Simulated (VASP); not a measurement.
# Gd (Im-3m) in VASP: single point with PBE

Aim: the single point of Gd with PBE.

Everything below comes from runs of VASP 6.6.1. Logs are shortened: lines on timing, memory, paths and dates and some standing lists are left out, and cuts for length are marked.

### 1 The cell of the first run

Symmetry: Im-3m, No. 229, cubic system. Conventional cell: a = 4.046 Å, b = 4.046 Å, c = 4.046 Å, α = 90.00°, β = 90.00°, γ = 90.00°. Gd (site symmetry m-3m) has 14 Gd at 3.50 to 4.05 Å within 4.6 Å.

This isn't the form of Gd at room conditions, which is hcp.

### 2 Single point, PBE

File INCAR:

```
SYSTEM = Gd
PREC = Accurate ; ENCUT = 690
EDIFF = 1E-6 ; ISMEAR = 0
SIGMA = 0.05 ; LREAL = .False.
LASPH = .True. ; NELM = 300
ALGO = All ; ISIF = 2
LWAVE = .False. ; LCHARG = .True.
GGA = PE ; LVHAR = .True.
NBANDS = 15 ; GGA_COMPAT = .False.
LMAXMIX = 6 ; ISEARCH = 1
KPAR = 4
```

File KPOINTS:

```
regular mesh
0
Gamma
  14 14 14
  0 0 0
```

File POSCAR:

```
Gd
1.0
   -2.0232459258      2.0232459258      2.0232459258
    2.0232459258     -2.0232459258      2.0232459258
    2.0232459258      2.0232459258     -2.0232459258
Gd
1
Direct
    0.0000000000      0.0000000000      0.0000000000
```

Potentials or basis: VASP PAW PBE potentials, release 64 (Gd).

Started as:

```sh
$ cat potpaw_PBE.64/Gd/POTCAR > POTCAR
$ mpirun -np 4 vasp_std > vasp.out
```

OUTCAR:

```text
SYSTEM = Gd
   PREC = Accurate
   ENCUT = 690
   EDIFF = 1E-6
   ISMEAR = 0
   LREAL = .False.
   LASPH = .True.
   NELM = 300
   ISIF = 2
   GGA = PE

 ion  position               nearest neighbor table
   1  0.000  0.000  0.000-

  LATTYP: Found a body centered cubic cell.
 ALAT       =     4.0464918516

  Lattice vectors:

 A1 = (  -2.0232459258,   2.0232459258,   2.0232459258)
 A2 = (   2.0232459258,  -2.0232459258,   2.0232459258)
 A3 = (   2.0232459258,   2.0232459258,  -2.0232459258)

Analysis of symmetry for initial positions (statically):
=====================================================================
 Subroutine PRICEL returns:
 Original cell was already a primitive cell.

 Routine SETGRP: Setting up the symmetry group for a
 body centered cubic supercell.

 Subroutine GETGRP returns: Found 48 space group operations
 (whereof 48 operations were pure point group operations)
 out of a pool of 48 trial point group operations.

The static configuration has the point symmetry O_h .

Analysis of symmetry for dynamics (positions and initial velocities):
=====================================================================
 Subroutine PRICEL returns:
 Original cell was already a primitive cell.

 Routine SETGRP: Setting up the symmetry group for a
 body centered cubic supercell.

 Subroutine GETGRP returns: Found 48 space group operations
 (whereof 48 operations were pure point group operations)
 out of a pool of 48 trial point group operations.

The dynamic configuration has the point symmetry O_h .

 Subroutine INISYM returns: Found 48 space group operations
 (whereof 48 operations are pure point group operations),
 and found     1 'primitive' translations

----------------------------------------------------------------------------------------

                                     Primitive cell

  volume of cell :      33.1288

  direct lattice vectors                    reciprocal lattice vectors
    -2.023245926  2.023245926  2.023245926     0.000000000  0.247127645  0.247127645
     2.023245926 -2.023245926  2.023245926     0.247127645  0.000000000  0.247127645
     2.023245926  2.023245926 -2.023245926     0.247127645  0.247127645  0.000000000

  length of vectors
     3.504364740  3.504364740  3.504364740     0.349491267  0.349491267  0.349491267

  position of ions in fractional coordinates (direct lattice)
     0.000000000  0.000000000  0.000000000

  ion indices of the primitive-cell ions
   primitive index   ion index
                 1           1

----------------------------------------------------------------------------------------

 KPOINTS: regular mesh

Automatic generation of k-mesh.
 Grid dimensions read from file:
 generate k-points for:   14   14   14

 Generating k-lattice:

  Cartesian coordinates                     Fractional coordinates (reciprocal lattice)
     0.000000000  0.017651975  0.017651975     0.071428571  0.000000000  0.000000000
     0.017651975  0.000000000  0.017651975     0.000000000  0.071428571  0.000000000
     0.017651975  0.017651975  0.000000000     0.000000000  0.000000000  0.071428571

  Length of vectors
     0.024963662  0.024963662  0.024963662

  Shift w.r.t. Gamma in fractional coordinates (k-lattice)
     0.000000000  0.000000000  0.000000000

 Subroutine IBZKPT returns following result:
 ===========================================

 Found    104 irreducible k-points:

 Following reciprocal coordinates:
            Coordinates               Weight
  0.000000  0.000000  0.000000      1.000000
  0.071429  0.000000  0.000000     12.000000
  0.142857  0.000000  0.000000     12.000000
  0.214286  0.000000  0.000000     12.000000
  0.285714  0.000000  0.000000     12.000000
  0.357143  0.000000  0.000000     12.000000
[... 16 lines left out ...]
  0.285714  0.285714  0.000000     24.000000
  0.357143  0.285714  0.000000     24.000000
 [... further k-points ...]
   k-points           NKPTS =    104   k-points in BZ     NKDIM =    104   number of bands    NBANDS=     15
   number of dos      NEDOS =    301   number of ions     NIONS =      1
   total plane-waves  NPLWV =  27000
   dimension x,y,z NGX =    30 NGY =   30 NGZ =   30
   dimension x,y,z NGXF=    60 NGYF=   60 NGZF=   60
   ions per type =               1
   NGX,Y,Z   is equivalent  to a cutoff of  14.23, 14.23, 14.23 a.u.
   NGXF,Y,Z  is equivalent  to a cutoff of  28.46, 28.46, 28.46 a.u.
 SYSTEM =  Gd
   PREC   = accura    normal or accurate (medium, high low for compatibility)
   ISTART =      0    job   : 0-new  1-cont  2-samecut
   ICHARG =      2    charge: 1-file 2-atom 10-const
   ISPIN  =      1    spin polarized calculation?
   LNONCOLLINEAR =      F non collinear calculations
   LSORBIT =      F    spin-orbit coupling
   LASPH  =      T    aspherical Exc in radial PAW
   ENCUT  =  690.0 eV  50.71 Ry    7.12 a.u.   7.51  7.51  7.51*2*pi/ulx,y,z
   NELM   =    300;   NELMIN=  2; NELMDL= -5     # of ELM steps
   EDIFF  = 0.1E-05   stopping-criterion for ELM
   LREAL  =      F    real-space projection
   EDIFFG = 0.1E-04   stopping-criterion for IOM
   NSW    =      0    number of steps for IOM
   IBRION =     -1    ionic relax: 0-MD 1-quasi-New 2-CG
   NFREE  =      0    steps in history (QN), initial steepest desc. (CG)
   ISIF   =      2    stress and relaxation
   ISYM   =      2    0-nonsym 1-usesym 2-fastsym
   POTIM  = 0.5000    time-step for ionic-motion
   TEBEG  =    0.0;   TEEND  =   0.0 temperature during run
   PSTRESS=    0.0 pullay stress
   NELECT =      18.0000    total number of electrons
   NUPDOWN=      -1.0000    fix difference up-down
   EMIN   =  10.00;   EMAX   =-10.00  energy-range for DOS
   EFERMI =   0.00;   METHOD = LEGACY
   ISMEAR =     0;   SIGMA  =   0.05  broadening in eV -4-tet -1-fermi 0-gaus
   EFERMI_NEDOS =   21; number of points for ismear=-14 and -15
   IALGO  =     58    algorithm
   IMIX   =      4    mixing-type and parameters
     AMIX     =   0.40;   BMIX     =  1.00
     AMIX_MAG =   1.60;   BMIX_MAG =  1.00
  volume/ion in A,a.u.               =      33.13       223.56
  Fermi-wavevector in a.u.,A,eV,Ry     =   1.335868  2.524425 24.280199  1.784544
  Thomas-Fermi vector in A             =   2.464539
   LORBIT       =      0    0 simple, 1 ext, 2 COOP (PROOUT), +10 PAW based schemes
   GGA     = PE    functional components
   LHFCALC =     F    Hartree Fock is set to
   AEXX    =    0.0000 exact exchange contribution
   IVDW    =     0    specifies the selected vdW correction
   LEPSILON=     F    determine dielectric tensor
   LRPA    =     F    only Hartree local field effects (RPA)
 non-spin polarized calculation
 Gauss-broadening in eV      SIGMA  =   0.05
  energy-cutoff  :      690.00
  volume of cell :       33.13
 maximum number of plane-waves:      1409
   NGX = 15   NGY = 15   NGZ = 15

 number of electron      18.0000001 magnetization

 Free energy of the ion-electron system (eV)
  ---------------------------------------------------
  ext. energy  EPLUGINS =         0.00000000
  ---------------------------------------------------
  free energy    TOTEN  =        -4.20907453 eV

  energy without entropy =       -4.17165590  energy(sigma->0) =       -4.19036521

 E-fermi :   2.6266     XC(G=0):  -9.9172

 val. band max:        2.6211790808   @ k =  -0.2857   0.4286   0.0714
 cond. band min:       2.6248581754   @ k =  -0.1429   0.1429   0.0714
 fundamental gap:      0.0036790946
 Fermi energy:         2.6265676852

 k-point     1 :       0.0000    0.0000    0.0000
  band No.  band energies     occupation
      1     -39.5899      2.00000
      2     -17.2126      2.00000
      3     -17.2126      2.00000
      4     -17.2126      2.00000
      5      -1.6201      2.00000
      6       2.5334      1.98689
      7       2.5334      1.98688
      8       2.5334      1.98687
      9       2.6684      0.17831
     10       2.6684      0.17822
     11       2.6684      0.17732
     12       2.7144      0.00814
     13       5.2671      0.00000
     14       5.2647      0.00000
     15       5.2232      0.00000

 k-point     2 :       0.0714    0.0000    0.0000
  band No.  band energies     occupation
      1     -39.5858      2.00000
      2     -17.2581      2.00000
      3     -17.2262      2.00000
      4     -17.2129      2.00000
      5      -1.4671      2.00000
      6       2.5302      1.98991
      7       2.5357      1.98430
      8       2.5381      1.98107
      9       2.6588      0.28356
     10       2.6624      0.23972
     11       2.6643      0.21866
     12       2.6998      0.02566
     13       5.1997      0.00000
     14       5.2917      0.00000
     15       5.2805      0.00000

 k-point     3 :       0.1429    0.0000    0.0000
  band No.  band energies     occupation
      1     -39.5744      2.00000
      2     -17.3833      2.00000
      3     -17.2640      2.00000
      4     -17.2139      2.00000
      5      -1.0329      2.00000
      6       2.5218      1.99510
      7       2.5392      1.97950
      8       2.5528      1.94679
      9       2.6289      0.82167
     10       2.6339      0.71155
     11       2.6567      0.31026
     12       2.6862      0.06478
     13       4.9091      0.00000
     14       4.9798      0.00000
     15       5.9083      0.00000
[... 343 lines left out ...]
 k-point    23 :       0.2857    0.2857    0.0000
  band No.  band energies     occupation
      1     -39.4999      2.00000
      2     -17.8898      2.00000
      3     -17.6654      2.00000
      4     -17.3133      2.00000
      5       2.1096      2.00000
      6       2.4817      1.99992
      7       2.4871      1.99985
      8       2.5199      1.99584
      9       2.6625      0.24332
     10       2.7035      0.01999
     11       2.7575      0.00011
     12       2.8241      0.00000
     13       3.3283      0.00000
     14       3.8005      0.00000
     15       7.5429      0.00000

 k-point    24 :       0.3571    0.2857    0.0000
  band No.  band energies     occupation
      1     -39.4974      2.00000
      2     -17.8575      2.00000
      3     -17.7282      2.00000
      4     -17.3177      2.00000
      5       2.1967      2.00000
      6       2.4836      1.99990
      7       2.4952      1.99964
      8       2.5050      1.99899
      9       2.6756      0.12426
     10       2.7070      0.01502
     11       2.7820      0.00001
     12       2.9087      0.00000
     13       3.4109      0.00000
     14       3.6059      0.00000
     15       7.6684      0.00000

 [... further k-points ...]

------------------------ aborting loop because EDIFF is reached ----------------------------------------

  FORCE on cell =-STRESS in cart. coord.  units (eV):
  Direction    XX          YY          ZZ          XY          YZ          ZX
  --------------------------------------------------------------------------------------
  -------------------------------------------------------------------------------------
  Total       -0.6162967     -0.6162967     -0.6162967     -0.0000000      0.0000000     -0.0000000
  in kB      -29.8053645    -29.8053645    -29.8053645     -0.0000000      0.0000000     -0.0000000
  external PRESSURE =     -29.8053645 kB  Pullay stress =       0.0000000 kB

 VOLUME and BASIS-vectors are now :
 -----------------------------------------------------------------------------
  energy-cutoff  :      690.00
  volume of cell :       33.13
      direct lattice vectors                 reciprocal lattice vectors
    -2.023245926  2.023245926  2.023245926     0.000000000  0.247127645  0.247127645
     2.023245926 -2.023245926  2.023245926     0.247127645  0.000000000  0.247127645
     2.023245926  2.023245926 -2.023245926     0.247127645  0.247127645  0.000000000

 POSITION                                       TOTAL-FORCE (eV/Angst)
 -----------------------------------------------------------------------------------
      0.00000      0.00000      0.00000         0.000000     -0.000000      0.000000
 -----------------------------------------------------------------------------------
    total drift:                               -0.000000     -0.000000      0.000000

  FREE ENERGIE OF THE ION-ELECTRON SYSTEM (eV)
  ---------------------------------------------------
  free  energy   TOTEN  =        -4.2090745269 eV

  energy  without entropy=       -4.1716550207  energy(sigma->0) =       -4.19036477
```

Wall time 1.9 min (4 MPI ranks of Intel Xeon Platinum 8375C at 2.90GHz (Ice Lake), shared host); peak memory 0.3 GiB.

What came out:

| Item | Value |
| --- | --- |
| Free energy | -4.2091 eV |
| Pressure | -3.0 GPa |
| Band gap on the k mesh | zero (bands 9 and 10 overlap by 0.21 eV) |

Caveat: spin-orbit coupling is left out, which moves the levels of the heavy elements; the run has no spin polarisation; semilocal functionals describe open f shells poorly, which spoils levels, moments and volumes.
